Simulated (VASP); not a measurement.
# ZnO (I-4m2) in VASP: further runs

ZnO is run at these levels: PBE, r2SCAN; tasks: single point.

Program: VASP 6.6.1. These are calculated values, not measurements. Logs are shortened: lines on timing, memory, paths and dates and some standing lists are left out, and cuts for length are marked.

## (1) The cell of the first run

It takes space group I-4m2 (No. 119, tetragonal). Conventional cell: a = 3.316 Å, b = 3.316 Å, c = 4.330 Å, α = 90.00°, β = 90.00°, γ = 90.00°. Within 2.6 Å of Zn (site symmetry -4m2) lie 4 O at 1.98 Å. O (site symmetry -4m2) has 4 Zn at 1.98 Å within 2.6 Å.

## (2) Single point, PBE (epitaxial xy strain +3.0%)

Contents of INCAR:

```
SYSTEM = ZnO
PREC     = Accurate       ! precision mode
ENCUT    = 600            ! plane-wave cutoff, eV
EDIFF    = 1E-6           ! SCF threshold, eV
ISMEAR   = -1             ! smearing method
SIGMA    = 0.02           ! smearing width, eV
LREAL    = .False.        ! projectors in reciprocal space
LASPH    = .True.         ! aspherical terms in the spheres
NELM     = 120            ! most SCF steps
ALGO     = Normal         ! electronic algorithm
ISIF     = 2              ! what is computed and relaxed
LWAVE    = .False.        ! write WAVECAR
LCHARG   = .True.         ! write CHGCAR
GGA      = PE             ! functional
LELF     = .True.         ! ELF
LVHAR    = .True.       
NBANDS   = 16             ! bands
GGA_COMPAT= .False.
```

Contents of KPOINTS:

```
Automatic mesh
0
Gamma
  10 10 10
  0 0 0
```

Contents of POSCAR:

```
ZnO
1.0
    0.0000000000      2.3446856420      2.1649221133
    2.3446856420      0.0000000000      2.1649221133
    2.3446856420      2.3446856420      0.0000000000
Zn O
1 1
Direct
    0.0000000000      0.0000000000      0.0000000000
    0.2500000000      0.2500000000      0.2500000000
```

Potentials or basis: VASP PAW PBE potentials, release 64 (Zn, O).

Run with:

```
$ cat potpaw_PBE.64/Zn/POTCAR potpaw_PBE.64/O/POTCAR > POTCAR
$ mpirun -np 1 vasp_std > vasp.out
```

OUTCAR:

```text
SYSTEM = ZnO
   PREC = Accurate
   ENCUT = 600
   EDIFF = 1E-6
   ISMEAR = -1
   LREAL = .False.
   LASPH = .True.
   NELM = 120
   ISIF = 2
   GGA = PE

 ion  position               nearest neighbor table
   1  0.000  0.000  0.000-   2 1.98   2 1.98   2 1.98   2 1.98
   2  0.250  0.250  0.250-   1 1.98   1 1.98   1 1.98   1 1.98

  LATTYP: Found a body centered tetragonal cell.
 ALAT       =     3.3158862344
 C/A-ratio  =     1.3057879313

  Lattice vectors:

 A1 = (   0.0000000000,  -2.3446856420,  -2.1649221133)
 A2 = (   0.0000000000,   2.3446856420,  -2.1649221133)
 A3 = (   2.3446856420,   0.0000000000,   2.1649221133)

Analysis of symmetry for initial positions (statically):
=====================================================================
 Subroutine PRICEL returns:
 Original cell was already a primitive cell.

 Routine SETGRP: Setting up the symmetry group for a
 body centered tetragonal supercell.

 Subroutine GETGRP returns: Found  8 space group operations
 (whereof  8 operations were pure point group operations)
 out of a pool of 16 trial point group operations.

The static configuration has the point symmetry D_2d.

Analysis of symmetry for dynamics (positions and initial velocities):
=====================================================================
 Subroutine PRICEL returns:
 Original cell was already a primitive cell.

 Routine SETGRP: Setting up the symmetry group for a
 body centered tetragonal supercell.

 Subroutine GETGRP returns: Found  8 space group operations
 (whereof  8 operations were pure point group operations)
 out of a pool of 16 trial point group operations.

The dynamic configuration has the point symmetry D_2d.

 Subroutine INISYM returns: Found  8 space group operations
 (whereof  8 operations are pure point group operations),
 and found     1 'primitive' translations

----------------------------------------------------------------------------------------

                                     Primitive cell

  volume of cell :      23.8035

  direct lattice vectors                    reciprocal lattice vectors
     0.000000000  2.344685642  2.164922113    -0.213248203  0.213248203  0.230955191
     2.344685642  0.000000000  2.164922113     0.213248203 -0.213248203  0.230955191
     2.344685642  2.344685642  0.000000000     0.213248203  0.213248203 -0.230955191

  length of vectors
     3.191306710  3.191306710  3.315886234     0.379855094  0.379855094  0.379855094

  position of ions in fractional coordinates (direct lattice)
     0.000000000  0.000000000  0.000000000
     0.250000000  0.250000000  0.250000000

  ion indices of the primitive-cell ions
   primitive index   ion index
                 1           1
                 2           2

----------------------------------------------------------------------------------------

 KPOINTS: Automatic mesh

Automatic generation of k-mesh.
 Grid dimensions read from file:
 generate k-points for:   10   10   10

 Generating k-lattice:

  Cartesian coordinates                     Fractional coordinates (reciprocal lattice)
    -0.021324820  0.021324820  0.023095519     0.100000000 -0.000000000  0.000000000
     0.021324820 -0.021324820  0.023095519    -0.000000000  0.100000000  0.000000000
     0.021324820  0.021324820 -0.023095519     0.000000000  0.000000000  0.100000000

  Length of vectors
     0.037985509  0.037985509  0.037985509

  Shift w.r.t. Gamma in fractional coordinates (k-lattice)
     0.000000000  0.000000000  0.000000000

 Subroutine IBZKPT returns following result:
 ===========================================

 Found    102 irreducible k-points:

 Following reciprocal coordinates:
            Coordinates               Weight
  0.000000  0.000000  0.000000      1.000000
  0.100000 -0.000000  0.000000      8.000000
  0.200000 -0.000000  0.000000      8.000000
  0.300000  0.000000  0.000000      8.000000
  0.400000 -0.000000  0.000000      8.000000
  0.500000 -0.000000  0.000000      4.000000
[... 16 lines left out ...]
  0.300000  0.300000  0.000000      2.000000
  0.400000  0.300000  0.000000      8.000000
 [... further k-points ...]
   k-points           NKPTS =    102   k-points in BZ     NKDIM =    102   number of bands    NBANDS=     16
   number of dos      NEDOS =    301   number of ions     NIONS =      2
   total plane-waves  NPLWV =  21952
   dimension x,y,z NGX =    28 NGY =   28 NGZ =   28
   dimension x,y,z NGXF=    56 NGYF=   56 NGZF=   56
   ions per type =               1   1
   NGX,Y,Z   is equivalent  to a cutoff of  14.59, 14.59, 14.04 a.u.
   NGXF,Y,Z  is equivalent  to a cutoff of  29.17, 29.17, 28.08 a.u.
 SYSTEM =  ZnO
   PREC   = accura    normal or accurate (medium, high low for compatibility)
   ISTART =      0    job   : 0-new  1-cont  2-samecut
   ICHARG =      2    charge: 1-file 2-atom 10-const
   ISPIN  =      1    spin polarized calculation?
   LNONCOLLINEAR =      F non collinear calculations
   LSORBIT =      F    spin-orbit coupling
   LASPH  =      T    aspherical Exc in radial PAW
   ENCUT  =  600.0 eV  44.10 Ry    6.64 a.u.   6.37  6.37  6.62*2*pi/ulx,y,z
   NELM   =    120;   NELMIN=  2; NELMDL= -5     # of ELM steps
   EDIFF  = 0.1E-05   stopping-criterion for ELM
   LREAL  =      F    real-space projection
   EDIFFG = 0.1E-04   stopping-criterion for IOM
   NSW    =      0    number of steps for IOM
   IBRION =     -1    ionic relax: 0-MD 1-quasi-New 2-CG
   NFREE  =      0    steps in history (QN), initial steepest desc. (CG)
   ISIF   =      2    stress and relaxation
   ISYM   =      2    0-nonsym 1-usesym 2-fastsym
   POTIM  = 0.5000    time-step for ionic-motion
   TEBEG  =    0.0;   TEEND  =   0.0 temperature during run
   PSTRESS=    0.0 pullay stress
   NELECT =      18.0000    total number of electrons
   NUPDOWN=      -1.0000    fix difference up-down
   EMIN   =  10.00;   EMAX   =-10.00  energy-range for DOS
   EFERMI =   0.00;   METHOD = LEGACY
   ISMEAR =    -1;   SIGMA  =   0.02  broadening in eV -4-tet -1-fermi 0-gaus
   EFERMI_NEDOS =   21; number of points for ismear=-14 and -15
   IALGO  =     38    algorithm
   IMIX   =      4    mixing-type and parameters
     AMIX     =   0.40;   BMIX     =  1.00
     AMIX_MAG =   1.60;   BMIX_MAG =  1.00
  volume/ion in A,a.u.               =      11.90        80.32
  Fermi-wavevector in a.u.,A,eV,Ry     =   1.491484  2.818495 30.266479  2.224523
  Thomas-Fermi vector in A             =   2.604133
   LORBIT       =      0    0 simple, 1 ext, 2 COOP (PROOUT), +10 PAW based schemes
   GGA     = PE    functional components
   LHFCALC =     F    Hartree Fock is set to
   AEXX    =    0.0000 exact exchange contribution
   IVDW    =     0    specifies the selected vdW correction
   LEPSILON=     F    determine dielectric tensor
   LRPA    =     F    only Hartree local field effects (RPA)
 non-spin polarized calculation
  energy-cutoff  :      600.00
  volume of cell :       23.80
 maximum number of plane-waves:       821
 NGX is ok and might be reduce to    28
   NGX = 13   NGY = 13   NGZ = 13

 number of electron      18.0000008 magnetization

 Free energy of the ion-electron system (eV)
  ---------------------------------------------------
  ext. energy  EPLUGINS =         0.00000000
  ---------------------------------------------------
  free energy    TOTEN  =        -8.89205231 eV

  energy without entropy =       -8.89205231  energy(sigma->0) =       -8.89205231

 E-fermi :   1.5821     XC(G=0): -10.9259

 val. band max:        1.3011773534   @ k =   0.0000   0.0000   0.0000
 cond. band min:       1.8626804170   @ k =   0.0000   0.0000   0.0000
 fundamental gap:      0.5615030636
 Fermi energy:         1.5820616574

 k-point     1 :       0.0000    0.0000    0.0000
  band No.  band energies     occupation
      1     -16.8674      2.00000
      2      -4.5733      2.00000
      3      -4.5733      2.00000
      4      -4.4534      2.00000
      5      -3.2832      2.00000
      6      -3.2291      2.00000
[... 8 lines left out ...]
     15      21.1451      0.00000
     16      21.4092      0.00000

 k-point     2 :       0.1000   -0.0000    0.0000
  band No.  band energies     occupation
      1     -16.8045      2.00000
      2      -4.6078      2.00000
      3      -4.5468      2.00000
      4      -4.4398      2.00000
      5      -3.2843      2.00000
      6      -3.2367      2.00000
[... 8 lines left out ...]
     15      20.2747      0.00000
     16      22.1965      0.00000

 k-point     3 :       0.2000   -0.0000    0.0000
  band No.  band energies     occupation
      1     -16.6363      2.00000
      2      -4.7001      2.00000
      3      -4.4836      2.00000
      4      -4.3644      2.00000
      5      -3.2747      2.00000
      6      -3.2486      2.00000
[... 8 lines left out ...]
     15      19.8717      0.00000
     16      21.4028      0.00000

 k-point     4 :       0.3000    0.0000    0.0000
  band No.  band energies     occupation
      1     -16.4203      2.00000
      2      -4.7249      2.00000
      3      -4.4212      2.00000
      4      -4.2689      2.00000
      5      -3.2415      2.00000
      6      -3.2315      2.00000
[... 8 lines left out ...]
     15      20.4089      0.00000
     16      21.2691      0.00000
[... 324 lines left out ...]
 k-point    22 :      -0.2000    0.2000    0.0000
  band No.  band energies     occupation
      1     -16.3634      2.00000
      2      -4.6368      2.00000
      3      -4.3543      2.00000
      4      -4.2454      2.00000
      5      -3.3153      2.00000
      6      -3.2091      2.00000
[... 8 lines left out ...]
     15      19.5934      0.00000
     16      24.2872      0.00000

 k-point    23 :       0.3000    0.3000    0.0000
  band No.  band energies     occupation
      1     -16.2347      2.00000
      2      -4.9376      2.00000
      3      -4.1538      2.00000
      4      -4.1538      2.00000
      5      -3.3411      2.00000
      6      -3.1507      2.00000
[... 8 lines left out ...]
     15      23.7631      0.00000
     16      24.6034      0.00000

 k-point    24 :       0.4000    0.3000    0.0000
  band No.  band energies     occupation
      1     -16.0933      2.00000
      2      -4.9003      2.00000
      3      -4.0424      2.00000
      4      -4.0305      2.00000
      5      -3.2747      2.00000
      6      -3.1206      2.00000
[... 8 lines left out ...]
     15      23.5700      0.00000
     16      24.9831      0.00000

 [... further k-points ...]

------------------------ aborting loop because EDIFF is reached ----------------------------------------

  FORCE on cell =-STRESS in cart. coord.  units (eV):
  Direction    XX          YY          ZZ          XY          YZ          ZX
  --------------------------------------------------------------------------------------
  -------------------------------------------------------------------------------------
  Total        0.6547374      0.6547374      0.9719066      0.0000000      0.0000000      0.0000000
  in kB       44.0693063     44.0693063     65.4174502      0.0000000      0.0000000      0.0000000
  external PRESSURE =      51.1853543 kB  Pullay stress =       0.0000000 kB

 VOLUME and BASIS-vectors are now :
 -----------------------------------------------------------------------------
  energy-cutoff  :      600.00
  volume of cell :       23.80
      direct lattice vectors                 reciprocal lattice vectors
     0.000000000  2.344685642  2.164922113    -0.213248203  0.213248203  0.230955191
     2.344685642  0.000000000  2.164922113     0.213248203 -0.213248203  0.230955191
     2.344685642  2.344685642  0.000000000     0.213248203  0.213248203 -0.230955191

 POSITION                                       TOTAL-FORCE (eV/Angst)
 -----------------------------------------------------------------------------------
      0.00000      0.00000      0.00000         0.000000      0.000000     -0.000000
      1.17234      1.17234      1.08246        -0.000000     -0.000000      0.000000
 -----------------------------------------------------------------------------------
    total drift:                                0.000001      0.000001     -0.000002

  FREE ENERGIE OF THE ION-ELECTRON SYSTEM (eV)
  ---------------------------------------------------
  free  energy   TOTEN  =        -8.8920523125 eV

  energy  without entropy=       -8.8920523115  energy(sigma->0) =       -8.89205231
```

It took 1.9 min on 1 thread of Intel Xeon 8259CL, shared host; peak memory 0.19 GiB.

What came out:

```yaml
Free_energy: -8.8921 eV
Pressure: 5.1 GPa
Band_gap_on_the_k_mesh: 0.56 eV
```

Caveat: the cell differs from its parent crystal (epitaxial xy strain +3.0%); the cell stands under pressure; the structure was generated, so it needn't be the stable form of ZnO; semilocal functionals underestimate gaps, and a narrow one can read as zero.

[end of part 1 of 2]
